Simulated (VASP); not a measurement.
A run of VASP 6.6.1 is set up as follows.

File INCAR:

```
ALGO     = Normal         # electronic algorithm
EDIFF    = 1E-6           # SCF threshold, eV
ENCUT    = 600            # plane-wave cutoff, eV
GGA      = PS             # functional
GGA_COMPAT= False        
ISIF     = 2              # what is computed and relaxed
ISMEAR   = 0              # smearing method
LASPH    = True           # aspherical terms in the spheres
LCHARG   = True           # write CHGCAR
LELF     = True           # ELF
LREAL    = False          # projectors in reciprocal space
LVHAR    = True         
LWAVE    = False          # write WAVECAR
NBANDS   = 46             # bands
NELM     = 120            # most SCF steps
PREC     = Accurate       # precision mode
SIGMA    = 0.1            # smearing width, eV
```

File KPOINTS:

```
k-points
0
Gamma
  12 12 4
```

Contents of POSCAR:

```
In3GaN4
1.0
    3.4471776018      0.0000000000      0.0000000000
   -1.7235888009      2.9853433745      0.0000000000
    0.0000000000      0.0000000000     11.2359364519
In Ga N
3 1 4
Direct
    0.0000000000      0.0000000000      0.7493479481
    0.3333333333      0.6666666667      0.0086619468
    0.3333333333      0.6666666667      0.4898340215
    0.0000000000      0.0000000000      0.2468741492
    0.0000000000      0.0000000000      0.0751037456
    0.0000000000      0.0000000000      0.5578120629
    0.3333333333      0.6666666667      0.2960726378
    0.3333333333      0.6666666667      0.8170914881
```

Potentials or basis: VASP PAW PBE potentials, release 64 (In_d, Ga_d, N).

The run is started by

```console
$ cat potpaw_PBE.64/In_d/POTCAR potpaw_PBE.64/Ga_d/POTCAR potpaw_PBE.64/N/POTCAR > POTCAR
$ mpirun -np 1 vasp_std > vasp.out
```

Task: What does it give for the band gap on the k mesh?

Result: Zero (filled and empty bands touch).

Task: Estimate the pressure.

Result: 0.0 GPa.

Task: Estimate the largest force.

Result: 0.030 eV/Å.

Forces in eV/Å, atoms in the order of the input:
```
In   0.000  0.000  0.000
In   0.000  0.000 -0.002
In   0.000  0.000  0.002
Ga   0.000  0.000 -0.029
N    0.000  0.000  0.030
N    0.000  0.000  0.000
N    0.000  0.000 -0.001
N    0.000  0.000  0.000
```

Caveat: semilocal functionals underestimate gaps, and a narrow one can read as zero; the PAW data sets were made with another functional, which shifts forces and pressure a little; spin-orbit coupling is left out, which moves the levels of the heavy elements.

Run time: the PBEsol single point behind this (8 atoms in its input) took 11 min of wall time on one MPI rank of virtual AMD Turin. The host was shared with other jobs, which can slow a run.
